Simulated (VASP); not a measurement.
A run of VASP 6.6.1:

File INCAR:

```
PREC     = Accurate       # precision mode
ENCUT    = 500            # plane-wave cutoff, eV
EDIFF    = 1E-6           # SCF threshold, eV
ISMEAR   = 0              # smearing method
SIGMA    = 0.1            # smearing width, eV
LREAL    = False          # projectors in reciprocal space
LASPH    = True           # aspherical terms in the spheres
NELM     = 120            # most SCF steps
ALGO     = Normal         # electronic algorithm
ISIF     = 2              # what is computed and relaxed
LWAVE    = False          # write WAVECAR
LCHARG   = False          # write CHGCAR
GGA      = PE             # functional
NBANDS   = 26             # bands
GGA_COMPAT= False
```

The input KPOINTS:

```
regular mesh
0
Gamma
  4 4 4
```

POSCAR

```
RbIr3
1.0
   -2.7906107300      2.7906107300      2.7906107300
    2.7906107300     -2.7906107300      2.7906107300
    2.7906107300      2.7906107300     -2.7906107300
Rb Ir
1 3
Direct
    0.0000000000      0.0000000000      0.0000000000
    0.0000000000      0.5000000000      0.5000000000
    0.5000000000      0.0000000000      0.5000000000
    0.5000000000      0.5000000000      0.0000000000
```

Potentials or basis: VASP PAW PBE potentials, release 64 (Rb_sv, Ir).

The run is started by

```bash
$ cat potpaw_PBE.64/Rb_sv/POTCAR potpaw_PBE.64/Ir/POTCAR > POTCAR
$ mpirun -np 1 vasp_std > vasp.out
```

Hardware: 1 thread of Intel Xeon 8481C, on a shared host.

How long does it take, and how much memory?

It took 18 s on 1 thread of Intel Xeon 8481C (shared host), peak memory 0.21 GiB. Counts: scf iterations 13, k points 8.
